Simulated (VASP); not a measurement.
**H: single point with revPBE**

The system is H.

```
CELL_PARAMETERS angstrom
-1.71588 1.71588 2.21160
1.71588 -1.71588 2.21160
1.71588 1.71588 -2.21160
ATOMIC_POSITIONS crystal
H 0.87343 0.87343 0.00000
H 0.12657 0.12657 0.00000
```

```yaml
Program: VASP 6.6.1
Task: single point
Functional: revPBE
Potentials_or_basis: VASP PAW PBE potentials, release 64 (H)
Cutoff: 500 eV
k_mesh: 10 × 10 × 10
Occupations: methfessel-paxton, width 0.02 eV
Spin: no spin polarisation
```

```json
{"Pressure": "-10.0 GPa", "Largest force": "4.700 eV/Å", "Band gap on the k mesh": "5.38 eV"}
```

Forces on the atoms (eV/Å):
```
H    0.000  0.000  4.700
H    0.000  0.000 -4.700
```

Stress tensor (GPa, compression positive):
```
  0.80   0.00   0.00
  0.00   0.80   0.00
  0.00   0.00 -31.51
```

Levels at points of the mesh, in eV from the valence-band top:
| k point | band 1 | band 2 | band 3 | band 4 | band 5 |
| --- | --- | --- | --- | --- | --- |
| (0.00, 0.00, 0.00) | -2.99 | 10.45 | 13.33 | 20.96 | 20.96 |
| (0.50, 0.00, 0.00) | -1.09 | 5.58 | 14.06 | 15.42 | 18.00 |
| (0.50, 0.50, 0.00) | -0.82 | 8.31 | 8.91 | 14.36 | 16.43 |
| (0.50, 0.50, 0.50) | 0.00 | 5.38 | 12.65 | 14.10 | 14.10 |

Run time: 10 s on 1 thread of Intel Xeon 8481C, with other jobs on the host, peak memory 0.13 GiB.

Caveat: the stress differs along the axes, from -32 to 1 GPa; the nearest neighbours stand farther apart than a usual bond; the PAW data sets were made with another functional, which shifts forces and pressure a little. A k mesh can miss the band edges.
